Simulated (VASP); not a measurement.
# TaN (P-6m2) in VASP: further runs

TaN is run at these levels: PBEsol; tasks: elastic constants.

Program: VASP 6.6.1. These are calculated values, not measurements. Logs are shortened: lines on timing, memory, paths and dates and some standing lists are left out, and cuts for length are marked.

## 1. The cell of the first run

Symmetry: P-6m2, No. 187, hexagonal system. Conventional cell: a = 2.913 Å, b = 2.913 Å, c = 2.862 Å, α = 90.00°, β = 90.00°, γ = 120.00°. Ta (site symmetry -6m2) has 6 N at 2.21 Å and 8 Ta at 2.86 to 2.91 Å within 3.0 Å. N (site symmetry -6m2) has 6 Ta at 2.21 Å and 8 N at 2.86 to 2.91 Å within 3.0 Å.

## 2. Elastic constants, PBEsol

INCAR

```
SYSTEM = TaN
PREC     = Accurate       ! precision mode
ENCUT    = 600            ! plane-wave cutoff, eV
EDIFF    = 1E-8           ! SCF threshold, eV
ISMEAR   = -1             ! smearing method
SIGMA    = 0.05           ! smearing width, eV
LREAL    = .False.        ! projectors in reciprocal space
LASPH    = .True.         ! aspherical terms in the spheres
NELM     = 100            ! most SCF steps
ALGO     = Normal         ! electronic algorithm
ISIF     = 3              ! what is computed and relaxed
LWAVE    = .False.        ! write WAVECAR
LCHARG   = .False.        ! write CHGCAR
GGA      = PS             ! functional
IBRION   = 6              ! ionic algorithm
NFREE    = 2            
POTIM    = 0.015          ! step
NSW      = 1              ! ionic steps
```

KPOINTS

```
regular mesh
0
Gamma
  18 18 16
  0 0 0
```

POSCAR

```
TaN
1.0
    2.9127847011      0.0000000000      0.0000000000
   -1.4563923505      2.5225455469      0.0000000000
    0.0000000000      0.0000000000      2.8617940146
Ta N
1 1
Direct
    0.0000000000      0.0000000000      0.5000000000
    0.6666666667      0.3333333333      0.0000000000
```

Potentials or basis: VASP PAW PBE potentials, release 64 (Ta_pv, N).

The run is started by

```sh
$ cat potpaw_PBE.64/Ta_pv/POTCAR potpaw_PBE.64/N/POTCAR > POTCAR
$ mpirun -np 1 vasp_std > vasp.out
```

OUTCAR:

```text
SYSTEM = TaN
   PREC = Accurate
   ENCUT = 600
   EDIFF = 1E-8
   ISMEAR = -1
   LREAL = .False.
   LASPH = .True.
   NELM = 100
   ISIF = 3
   GGA = PS
   IBRION = 6
   NFREE = 2
   POTIM = 0.015
   NSW = 1

 ion  position               nearest neighbor table
   1  0.000  0.000  0.500-   2 2.21   2 2.21   2 2.21   2 2.21   2 2.21   2 2.21
   2  0.667  0.333  0.000-   1 2.21   1 2.21   1 2.21   1 2.21   1 2.21   1 2.21

  LATTYP: Found a hexagonal cell.
 ALAT       =     2.9127847011
 C/A-ratio  =     0.9824941794

  Lattice vectors:

 A1 = (   2.9127847011,   0.0000000000,   0.0000000000)
 A2 = (  -1.4563923505,   2.5225455469,   0.0000000000)
 A3 = (   0.0000000000,   0.0000000000,   2.8617940146)

Analysis of symmetry for initial positions (statically):
=====================================================================
 Subroutine PRICEL returns:
 Original cell was already a primitive cell.

 Routine SETGRP: Setting up the symmetry group for a
 hexagonal supercell.

 Subroutine GETGRP returns: Found 12 space group operations
 (whereof 12 operations were pure point group operations)
 out of a pool of 24 trial point group operations.

The static configuration has the point symmetry D_3h.

Analysis of symmetry for dynamics (positions and initial velocities):
=====================================================================
 Subroutine PRICEL returns:
 Original cell was already a primitive cell.

 Routine SETGRP: Setting up the symmetry group for a
 hexagonal supercell.

 Subroutine GETGRP returns: Found 12 space group operations
 (whereof 12 operations were pure point group operations)
 out of a pool of 24 trial point group operations.

The dynamic configuration has the point symmetry D_3h.

 Subroutine INISYM returns: Found 12 space group operations
 (whereof 12 operations are pure point group operations),
 and found     1 'primitive' translations

----------------------------------------------------------------------------------------

                                     Primitive cell

  volume of cell :      21.0274

  direct lattice vectors                    reciprocal lattice vectors
     2.912784701  0.000000000  0.000000000     0.343314080  0.198212477  0.000000000
    -1.456392351  2.522545547  0.000000000     0.000000000  0.396424953  0.000000000
     0.000000000  0.000000000  2.861794015     0.000000000  0.000000000  0.349431159

  length of vectors
     2.912784701  2.912784701  2.861794015     0.396424953  0.396424953  0.349431159

  position of ions in fractional coordinates (direct lattice)
     0.000000000  0.000000000  0.500000000
     0.666666667  0.333333333  0.000000000

  ion indices of the primitive-cell ions
   primitive index   ion index
                 1           1
                 2           2

----------------------------------------------------------------------------------------

 KPOINTS: regular mesh

Automatic generation of k-mesh.
 Grid dimensions read from file:
 generate k-points for:   18   18   16

[... 108 lines left out ...]
  ext. energy  EPLUGINS =         0.00000000
  ---------------------------------------------------
  free energy    TOTEN  =       -23.80376352 eV

  energy without entropy =      -23.80326803  energy(sigma->0) =      -23.80351578

------------------------ aborting loop because EDIFF is reached ----------------------------------------

  FORCE on cell =-STRESS in cart. coord.  units (eV):
  Direction    XX          YY          ZZ          XY          YZ          ZX
  --------------------------------------------------------------------------------------
  -------------------------------------------------------------------------------------
  Total        0.6192399      0.6192399      0.6474071      0.0000000     -0.0000000      0.0000000
  in kB       47.1828054     47.1828054     49.3289979      0.0000000     -0.0000000      0.0000000
  external PRESSURE =      47.8982029 kB  Pullay stress =       0.0000000 kB
[... 89 lines left out ...]
  FREE ENERGIE OF THE ION-ELECTRON SYSTEM (eV)
  ---------------------------------------------------
  free  energy   TOTEN  =       -23.7836928430 eV

  energy  without entropy=      -23.7832623122  energy(sigma->0) =      -23.78347758

[... ionic steps 4 to 18 ...]

--------------------------------------- Ionic step       19  -------------------------------------------

 number of electron      15.9999999 magnetization

------------------------ aborting loop because EDIFF is reached ----------------------------------------
[... 67 lines left out ...]
--------------------------------------- Ionic step       21  -------------------------------------------

 number of electron      16.0000000 magnetization

 Free energy of the ion-electron system (eV)
  ---------------------------------------------------
  ext. energy  EPLUGINS =         0.00000000
  ---------------------------------------------------
  free energy    TOTEN  =       -23.80200190 eV

  energy without entropy =      -23.80150775  energy(sigma->0) =      -23.80175482

 E-fermi :   8.3155     XC(G=0): -13.6402

 val. band max:        8.2685109762   @ k =   0.0000   0.0000   0.4375
 cond. band min:       8.3519111096   @ k =   0.0556   0.0000   0.5000
 fundamental gap:      0.0834001334
 Fermi energy:         8.3155297763

 k-point     1 :       0.0000    0.0000    0.0000
  band No.  band energies     occupation
      1     -26.3591      2.00000
      2     -26.0757      2.00000
      3     -26.0757      2.00000
      4      -9.5727      2.00000
      5       3.6869      2.00000
      6       3.6869      2.00000
      7       3.9954      2.00000
      8       5.4177      2.00000
      9      10.7639      0.00000
     10      12.0507      0.00000
     11      12.0507      0.00000
     12      12.4804      0.00000
[... 331 lines left out ...]
 k-point    24 :       0.3889    0.1111    0.0000
  band No.  band energies     occupation
      1     -27.1448      2.00000
      2     -26.4107      2.00000
      3     -26.1989      2.00000
      4      -7.1304      2.00000
      5       0.1082      2.00000
      6       3.0841      2.00000
      7       4.0087      2.00000
      8       6.0092      2.00000
      9      10.6969      0.00000
     10      11.5254      0.00000
     11      13.0902      0.00000
     12      14.5813      0.00000

 [... further k-points ...]
[... 5 lines left out ...]
  --------------------------------------------------------------------------------------
  -------------------------------------------------------------------------------------
  Total        0.6255191      0.6255191      0.6560122      0.0000000      0.0000000     -0.0000000
  in kB       47.6612485     47.6612485     49.9846577      0.0000000      0.0000000     -0.0000000
  external PRESSURE =      48.4357182 kB  Pullay stress =       0.0000000 kB
[... 17 lines left out ...]
  FREE ENERGIE OF THE ION-ELECTRON SYSTEM (eV)
  ---------------------------------------------------
  free  energy   TOTEN  =       -23.8020019041 eV

  energy  without entropy=      -23.8015077456  energy(sigma->0) =      -23.80175482

 INTERNAL STRAIN TENSORS FROM STRAINED CELLS
 ============================================

 INTERNAL STRAIN TENSOR FOR ION    1 for displacements in x,y,z  (eV/Angst):
          X           Y           Z          XY          YZ          ZX
  --------------------------------------------------------------------------------
  x     0.00000    -0.00000    -0.00000     2.64805     0.00000     0.00000
  y     2.65964    -2.66571     0.00000    -0.00004     0.00029     0.00011
  z     0.00000     0.00000     0.00000     0.00000     0.00517     0.00000

 INTERNAL STRAIN TENSORS FROM DISPLACED ATOMS
 ============================================

 INTERNAL STRAIN TENSOR FOR ION    1 for displacements in x,y,z  (eV/Angst):
          X           Y           Z          XY          YZ          ZX
  --------------------------------------------------------------------------------
  x     0.00000    -0.00000     0.00000     2.62161     0.00000     0.00000
  y     2.62161    -2.62161    -0.00000    -0.00000     0.00000     0.00000
  z     0.00000     0.00000     0.00000     0.00000     0.00000     0.00000

 INTERNAL STRAIN TENSOR FOR ION    2 for displacements in x,y,z  (eV/Angst):
          X           Y           Z          XY          YZ          ZX
  --------------------------------------------------------------------------------
  x    -0.00000     0.00000    -0.00000    -2.61855     0.00000     0.00000
  y    -2.61855     2.61855    -0.00000     0.00000     0.00000     0.00000
  z     0.00000     0.00000     0.00000     0.00000     0.00000     0.00000

 Eigenvectors and eigenvalues of the dynamical matrix
 ----------------------------------------------------

   1 f  =   17.107759 THz   107.491223 2PiTHz  570.653429 cm-1    70.751976 meV
             X         Y         Z           dx          dy          dz
      0.000000  0.000000  1.430897     0.000000    0.000000   -0.267971
      1.456392  0.840849  0.000000    -0.000000    0.000000    0.963427
[... 21 lines left out ...]
   6 f/i=    0.000345 THz     0.002166 2PiTHz    0.011499 cm-1     0.001426 meV
             X         Y         Z           dx          dy          dz
      0.000000  0.000000  1.430897    -0.000000   -0.000000   -0.963427
      1.456392  0.840849  0.000000    -0.000000   -0.000000   -0.267971

--------------------------------------------------------------------------------------------------------

 ELASTIC MODULI CONTR FROM IONIC RELAXATION (kBar)
 Direction    XX          YY          ZZ          XY          YZ          ZX
 --------------------------------------------------------------------------------
 XX         -36.9003     36.9003     -0.0000     -0.0000     -0.0000      0.0000
 YY          36.9003    -36.9003      0.0000     -0.0000      0.0000      0.0000
 ZZ          -0.0000      0.0000     -0.0000     -0.0000     -0.0000      0.0000
 XY          -0.0000     -0.0000     -0.0000    -36.9003     -0.0000      0.0000
 YZ          -0.0000      0.0000     -0.0000     -0.0000     -0.0000      0.0000
 ZX           0.0000      0.0000      0.0000      0.0000      0.0000      0.0000
 --------------------------------------------------------------------------------

 TOTAL ELASTIC MODULI (kBar)
 Direction    XX          YY          ZZ          XY          YZ          ZX
 --------------------------------------------------------------------------------
 XX        6969.9617   2296.7994   1721.9525      0.0000      0.0000     -0.0000
 YY        2296.7994   6969.9617   1721.9525      0.0000      0.0000     -0.0000
 ZZ        1721.9525   1721.9525   8873.9412      0.0000     -0.0000     -0.0000
 XY           0.0000      0.0000      0.0000   2336.5811     -0.0000      0.0000
 YZ          -0.0000      0.0000     -0.0000     -0.0000   2669.7861      0.0000
 ZX          -0.0000      0.0000     -0.0000      0.0000      0.0000   2669.7853
 --------------------------------------------------------------------------------
```

It took 39 min on 1 thread of Oxide Virtual Turin-like, shared host; peak memory 0.85 GiB.

Results:

| Property | Result |
| --- | --- |
| Voigt bulk modulus | 386 GPa |
| Highest phonon frequency at Γ | 571 cm⁻¹ |

Phonon frequencies in cm⁻¹ (negative: imaginary):
```csv
q point,frequencies
"(0.000, 0.000, 0.000)",0 0 0 545 545 571
```

Elastic tensor in Voigt notation (GPa, in the Cartesian axes of the cell as first typed):
```
702 234 177   0   0   0
234 702 177   0   0   0
177 177 892   0   0   0
  0   0   0 267   0   0
  0   0   0   0 267   0
  0   0   0   0   0 234
```

Clamped-ion elastic tensor (GPa):
```
705 231 177   0   0   0
231 705 177   0   0   0
177 177 892   0   0   0
  0   0   0 267   0   0
  0   0   0   0 267   0
  0   0   0   0   0 237
```

On the elastic constants: the cell is under a pressure of 4.8 GPa, the mean of the first three numbers on OUTCAR's first "in kB" line. With IBRION = 6, VASP's tables follow a convention in which the nine constants of the upper-left block (C11, C12, …, C33) lack the cell's pressure, while stability, moduli and sound speeds follow from the slopes of stress against strain, which include it. So 4.8 GPa was added to those nine, and the others, such as C44, are unchanged. That makes C11 702 GPa in place of 697, and the Voigt bulk modulus 386 GPa in place of 381. The table in the OUTCAR excerpt is as VASP printed it.

Caveat: the cell is under stress, which shifts elastic constants; the PAW data sets were made with another functional, which shifts forces and pressure a little; spin-orbit coupling is left out, which moves the levels of the heavy elements.

## 3. Elastic constants, PBEsol

This run uses another cell than the first one, of 10.35 Å³/atom.

INCAR

```
ALGO = Normal
EDIFF = 1E-8
ENCUT = 600
GGA = PS
IBRION = 6
ISIF = 3
ISMEAR = -1
LASPH = T
LCHARG = F
LREAL = F
LWAVE = F
NELM = 80
NFREE = 2
NSW = 1
POTIM = 0.015
PREC = Accurate
SIGMA = 0.05
```

KPOINTS

```
k-points
0
Gamma
  18 18 16
```

POSCAR

```
TaN
1.0
    2.8969974683      0.0000000000      0.0000000000
   -1.4484987342      2.5088734022      0.0000000000
    0.0000000000      0.0000000000      2.8491135690
Ta N
1 1
Direct
    0.0000000000      0.0000000000      0.5000000000
    0.6666666667      0.3333333333      0.0000000000
```

Potentials or basis: VASP PAW PBE potentials, release 64 (Ta_pv, N).

The run is started by

```sh
$ cat potpaw_PBE.64/Ta_pv/POTCAR potpaw_PBE.64/N/POTCAR > POTCAR
$ mpirun -np 1 vasp_std > vasp.out
```

Run time: 60 min. Hardware: 1 thread of Oxide Virtual Turin-like, shared host; peak memory 0.85 GiB.

The run converged. Its results:

- Voigt bulk modulus: 412 GPa
- Highest phonon frequency at Γ: 590 cm⁻¹

Phonon frequencies in cm⁻¹ (negative: imaginary):
| q point | frequencies |
| --- | --- |
| (0.000, 0.000, 0.000) | 0 0 0 559 559 590 |

Elastic tensor in Voigt notation (GPa, in the Cartesian axes of the cell as first typed):
```
738 254 197   0   0   0
254 738 197   0   0   0
197 197 934   0   0   0
  0   0   0 282   0   0
  0   0   0   0 282   0
  0   0   0   0   0 242
```

Clamped-ion elastic tensor (GPa):
```
744 249 197   0   0   0
249 744 197   0   0   0
197 197 934   0   0   0
  0   0   0 282   0   0
  0   0   0   0 282   0
  0   0   0   0   0 247
```

On the elastic constants: here the cell is under a pressure of 10.9 GPa, so 10.9 GPa was added to the nine constants of the upper-left block (C11, C12, …, C33). That makes C11 738 GPa in place of 727, and the Voigt bulk modulus 412 GPa in place of 401.

Caveat: the cell is under stress, which shifts elastic constants; the PAW data sets were made with another functional, which shifts forces and pressure a little; spin-orbit coupling is left out, which moves the levels of the heavy elements.
